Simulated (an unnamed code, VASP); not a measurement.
**Ni: VASP beside the unnamed code**

```
CELL_PARAMETERS angstrom
3.52706 1.76353 1.76353
1.76353 3.52706 1.76353
1.76353 1.76353 3.52706
ATOMIC_POSITIONS crystal
Ni 0.00000 0.00000 0.00000
Ni 0.50000 0.50000 0.50000
```

Alike in both runs: task single point; functional PBE; k mesh 13 × 13 × 13; occupations fermi-dirac, width 0.1 eV; collinear spin.

|  | VASP | unnamed code |
| --- | --- | --- |
| version | VASP 6.6.1 | unnamed code |
| potentials or method | VASP PAW PBE potentials, release 64 (Ni) | PAW, plane waves, scalar-relativistic |
| plane-wave cutoff (eV) | 520 | 420 |
| valence electrons in the cell | 20 | 36 |

The unnamed code gave:

| Quantity | Value |
| --- | --- |
| pressure (GPa) | -1.1 |
| traceless stress, the component that is largest in VASP (GPa) | 0.05 |
| net moment per atom (μB) | 0.63 |
| size of the moment on the site where the two differ most (μB) | 0.67 |

**Question.** Which values does VASP return?

**Answer.** Pressure (GPa): -1.2; traceless stress, the component that is largest in VASP (GPa): 0.05; net moment per atom (μB): 0.62; size of the moment on the site where the two differ most (μB): 0.63.

Site moments also hang on the region over which each program counts them. VASP's potentials hold 20 valence electrons a cell and the unnamed code's 36, so a difference there can come from the potentials and not from the codes.

Cost of the runs:

|  | VASP | unnamed code |
| --- | --- | --- |
| wall time | not given | 6.8 s |
| run on | 1 core | 2 threads |
| processor | Intel Xeon 6975P-C (Granite Rapids) | Intel Xeon Platinum 8488C (Sapphire Rapids) |
| launch command | `mpirun -np 1 vasp_std > vasp.out` | `dft run input.yaml --threads 2 --pin off --max-ram 5120MiB --backend cpu --events-out ev --progress --plain --runs-dir out` |

Each run was timed once on a shared host, so it is rough. A run may also have computed things that aren't shown. The unnamed code was a development build. These times show the scale of the cost.
